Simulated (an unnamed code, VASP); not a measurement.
**Two plane-wave programs on BN**

Contents of INCAR:

```
  PREC = Accurate
  ENCUT = 600
  EDIFF = 1E-6
  ISMEAR = 0
  SIGMA = 0.05
  LREAL = False
  LASPH = True
  NELM = 120
  ALGO = Normal
  ISIF = 2
  LWAVE = False
  LCHARG = False
  GGA = PE
  NBANDS = 26
  GGA_COMPAT = False
```

File KPOINTS:

```
regular mesh
0
Gamma
  10 10 2
```

POSCAR

```
BN
1.0
   -2.5116193520      0.0000000000      0.0000000000
   -1.2558096760     -2.1751261634      0.0000000000
   -1.0465080633     -0.7250420545     16.8407423124
B N
4 4
Direct
    0.1145833333      0.0416666667      0.8750000000
    0.2395833333      0.2083333333      0.3750000000
    0.6354166667      0.6250000000      0.1250000000
    0.5104166667      0.4583333333      0.6250000000
    0.3020833333      0.2916666667      0.1250000000
    0.1770833333      0.1250000000      0.6250000000
    0.4479166667      0.3750000000      0.8750000000
    0.5729166667      0.5416666667      0.3750000000
```

Input for the unnamed code:

```yaml
crystal:
  lattice:
    - [-2.511619352, 0.0, 0.0]
    - [-1.255809676, -2.1751261634, 0.0]
    - [-1.0465080633, -0.7250420545, 16.8407423124]
  atoms:
    - { symbol: B, position: [0.1145833333, 0.0416666667, 0.875] }
    - { symbol: B, position: [0.2395833333, 0.2083333333, 0.375] }
    - { symbol: B, position: [0.6354166667, 0.625, 0.125] }
    - { symbol: B, position: [0.5104166667, 0.4583333333, 0.625] }
    - { symbol: "N", position: [0.3020833333, 0.2916666667, 0.125] }
    - { symbol: "N", position: [0.1770833333, 0.125, 0.625] }
    - { symbol: "N", position: [0.4479166667, 0.375, 0.875] }
    - { symbol: "N", position: [0.5729166667, 0.5416666667, 0.375] }
basis:
  ecutwfc: 520.0
kpoints:
  mp_grid: { grid: [10, 10, 2] }
hamiltonian:
  xc: pbe
  pseudopotentials: { kind: paw, paw: { folder: soft_1 } }
scf:
  occupations: { method: gaussian, width: 0.05 }
output:
  forces: true
  stress: true
  eigenvalues: true
```

Alike in both runs: task single point; functional PBE; k mesh 10 × 10 × 2; occupations gaussian, width 0.05 eV; no spin polarisation.

|  | VASP | unnamed code |
| --- | --- | --- |
| version | VASP 6.6.1 | unnamed code |
| potentials or method | VASP PAW PBE potentials, release 64 (B, N) | scalar-relativistic, plane waves, PAW |
| plane-wave cutoff (eV) | 600 | 520 |
| valence electrons in the cell | 32 | 32 |

The unnamed code gave:

| Property | Result |
| --- | --- |
| gap on the k mesh at the Fermi level (eV) | 4.49 |
| least direct gap on the mesh (eV) | 4.85 |
| pressure (GPa) | 0.0 |
| traceless stress, the component that is largest in VASP (GPa) | 0.07 |

**Question.** What did VASP give for the same quantities?

**Answer.** gap on the k mesh at the Fermi level (eV): 4.49; least direct gap on the mesh (eV): 4.85; pressure (GPa): 0.0; traceless stress, the component that is largest in VASP (GPa): -0.19.

Run times:

- unnamed code: 20 s of wall time on 2 threads of an Arm Neoverse N1, started by `dft run input.yaml --threads 2 --pin off --max-ram 4096MiB --backend cpu --events-out ev --progress --plain --runs-dir out`.

Each time is that of a single run on a host shared with other jobs, which can slow it. A time includes anything else that the run computed. The unnamed code was a development build.
